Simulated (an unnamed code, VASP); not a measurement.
**WS2: VASP beside the unnamed code**

Contents of INCAR:

```
SYSTEM = WS2
PREC = Accurate ; ENCUT = 520
EDIFF = 1E-6 ; ISMEAR = 0
SIGMA = 0.05 ; LREAL = .FALSE.
LASPH = .TRUE. ; NELM = 80
ALGO = Normal ; ISIF = 2
LWAVE = .FALSE. ; LCHARG = .FALSE.
GGA = CA ; NBANDS = 35
```

KPOINTS

```
Automatic mesh
0
G
  12 12 2
  0 0 0
```

The input POSCAR:

```
WS2
1.0
    3.2045772011      0.1719529230      0.1719529230
   -1.4533730010      2.6892688031      0.0629391381
    1.2838415798      1.2838415798     23.9261385331
W S
2 4
Direct
    0.3333333333      0.6666666667      0.6302757360
    0.6666666667      0.3333333333      0.3697242640
    0.3333333333      0.6666666667      0.3028928957
    0.6666666667      0.3333333333      0.5633280735
    0.3333333333      0.6666666667      0.4366719265
    0.6666666667      0.3333333333      0.6971071043
```

Input for the unnamed code:

```yaml
crystal:
  lattice:
    - [3.2045772011, 0.171952923, 0.171952923]
    - [-1.453373001, 2.6892688031, 0.0629391381]
    - [1.2838415798, 1.2838415798, 23.9261385331]
  atoms:
    - { symbol: W, position: [0.3333333333, 0.6666666667, 0.630275736] }
    - { symbol: W, position: [0.6666666667, 0.3333333333, 0.369724264] }
    - { symbol: S, position: [0.3333333333, 0.6666666667, 0.3028928957] }
    - { symbol: S, position: [0.6666666667, 0.3333333333, 0.5633280735] }
    - { symbol: S, position: [0.3333333333, 0.6666666667, 0.4366719265] }
    - { symbol: S, position: [0.6666666667, 0.3333333333, 0.6971071043] }
basis:
  ecutwfc: 420
kpoints:
  mp_grid: { grid: [12, 12, 2] }
hamiltonian:
  xc: lda
  pseudopotentials: { kind: paw, paw: { folder: soft_1 } }
scf:
  occupations: { method: gaussian, width: 0.05 }
output:
  forces: true
  stress: true
  eigenvalues: true
```

Change from the starting cell: equal engineering shear yz, xz and xy +0.1100, equal normal strain along x, y and z +0.0250.

Alike in both runs: task single point; functional LDA; k mesh 12 × 12 × 2; occupations gaussian, width 0.05 eV; no spin polarisation.

|  | VASP | unnamed code |
| --- | --- | --- |
| version | VASP 6.6.1 | unnamed code |
| potentials or method | VASP PAW LDA potentials, release 64 (W_sv, S), cutoff 520 eV | scalar-relativistic, plane waves, PAW |
| valence electrons in the cell | 52 | 52 |

```csv
,VASP,unnamed code,unnamed code less VASP
gap on the k mesh at the Fermi level (eV),1.00,0.99,-0.007
least direct gap on the mesh (eV),1.31,1.30,-0.005
rms of the force components (eV/Å),0.890,0.891,+0.0008
```

LDA's correlation is that of Perdew and Zunger in VASP and of Perdew and Wang (1992) in the unnamed code. Atom by atom the forces differ by 0.020 eV/Å (rms over components).

Spin-orbit coupling is off throughout.

Cost of the runs:

- unnamed code: 61 s of wall time on 2 threads of an Arm Neoverse N1, started by `dft run input.yaml --threads 2 --pin off --max-ram 4096MiB --backend cpu --events-out ev --progress --plain --runs-dir out`.

Each time is that of a single run on a host shared with other jobs, which can slow it. A time includes anything else that the run computed. The unnamed code was a development build. These times show the scale of the cost.
